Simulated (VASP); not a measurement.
Write the native input for VASP 6.6.1 that does the following.

```yaml
Task: single point
Functional: LDA
Potentials_or_basis: VASP PAW LDA potentials, release 64 (Tc_pv, Pt)
Cutoff: 500 eV
k_mesh: 8 × 8 × 8
Occupations: fermi-dirac, width 0.15 eV
Spin: no spin polarisation
Dipole_correction: no
Further_INCAR_settings: ALGO = Normal; EDIFF = 1e-06; NBANDS = 30
```

The structure of TcPt3 lies in POSCAR:

```
TcPt3
1.0
   -1.9387880000      1.9387880000      3.9682870000
    1.9387880000     -1.9387880000      3.9682870000
    1.9387880000      1.9387880000     -3.9682870000
Tc Pt
1 3
Direct
    0.0000000000      0.0000000000      0.0000000000
    0.7500000000      0.2500000000      0.5000000000
    0.2500000000      0.7500000000      0.5000000000
    0.5000000000      0.5000000000      0.0000000000
```

One way to write it, as run:

INCAR

```
SYSTEM = TcPt3
  ALGO = Normal
  EDIFF = 1E-6
  ENCUT = 500
  GGA_COMPAT = .FALSE.
  ISIF = 2
  ISMEAR = -1
  LASPH = .TRUE.
  LCHARG = .FALSE.
  LREAL = .FALSE.
  LWAVE = .FALSE.
  NBANDS = 30
  NELM = 120
  PREC = Accurate
  SIGMA = 0.15
```

KPOINTS

```
k-points
0
G
  8 8 8
  0 0 0
```

Potentials or basis: VASP PAW LDA potentials, release 64 (Tc_pv, Pt).

The run is started by

```console
$ cat potpaw_LDA.64/Tc_pv/POTCAR potpaw_LDA.64/Pt/POTCAR > POTCAR
$ mpirun -np 1 vasp_std > vasp.out
```

It gave:

```yaml
Pressure: -9.5 GPa
Band_gap_on_the_k_mesh: zero (an odd number of electrons rules out a gap without spin polarisation)
```

Caveat: the cell stands under tension; spin-orbit coupling is left out, which moves the levels of the heavy elements.

Run time: 78 s on 1 thread of Intel(R) Xeon(R) Processor (Emerald Rapids) (shared host), peak memory 0.23 GiB.
